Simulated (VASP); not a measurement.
InGaAs2: single point with PBEsol

InGaAs2:

```
CELL_PARAMETERS angstrom
4.16484 0.00000 0.00000
0.00000 4.16484 0.00000
0.00000 0.00000 5.78592
ATOMIC_POSITIONS crystal
In 0.00000 0.00000 0.50000
Ga 0.50000 0.50000 0.00000
As 0.50000 0.00000 0.76984
As 0.00000 0.50000 0.23016
```

This cell differs from its parent crystal: uniaxial strain along c: -2.0 %.

| Property | Result |
| --- | --- |
| Program | VASP 6.6.1 |
| Task | single point |
| Functional | PBEsol |
| Potentials or basis | VASP PAW PBE potentials, release 64 (In_d, Ga_d, As) |
| Cutoff | 520 eV |
| k mesh | 12 × 12 × 10 |
| Occupations | gaussian, width 0.1 eV |
| Spin | no spin polarisation |

- Pressure: 0.8 GPa
- Largest force: 0.014 eV/Å
- Band gap on the k mesh: zero (filled and empty bands touch)

Forces in eV/Å, atoms in the order of the input:
```
In   0.000  0.000  0.000
Ga   0.000  0.000  0.000
As   0.000  0.000  0.014
As   0.000  0.000 -0.014
```

Stress tensor (GPa, compression positive):
```
0.39 0.00 0.00
0.00 0.39 0.00
0.00 0.00 1.49
```

Levels at points of the mesh, in eV from the Fermi level:
```csv
k point,band 15,band 16,band 17,band 18,band 19,band 20,band 21,band 22
"(0.00, 0.00, 0.00)",-2.71,-0.14,-0.14,-0.06,-0.06,1.37,1.62,3.72
"(0.50, 0.00, 0.00)",-3.25,-2.98,-1.60,-0.99,1.90,2.99,4.80,4.99
"(0.50, 0.50, 0.00)",-2.67,-2.53,-2.53,-2.34,1.37,1.37,1.61,1.96
"(0.00, 0.00, 0.50)",-2.04,-2.04,-1.35,-1.35,1.68,1.80,2.77,3.29
"(0.50, 0.00, 0.50)",-1.56,-1.07,-1.03,-0.88,0.52,1.07,4.31,4.48
"(0.50, 0.50, 0.50)",-3.40,-3.26,-3.19,-3.19,4.39,4.46,4.46,4.47
```

Run time: 2.3 min on 1 thread of Intel(R) Xeon(R) 6975P-C (Granite Rapids) (shared host), peak memory 0.56 GiB.

Caveat: the cell differs from its parent crystal (uniaxial strain along c: -2.0 %); semilocal functionals underestimate gaps, and a narrow one can read as zero; the PAW data sets were made with another functional, which shifts forces and pressure a little; spin-orbit coupling is left out, which moves the levels of the heavy elements.
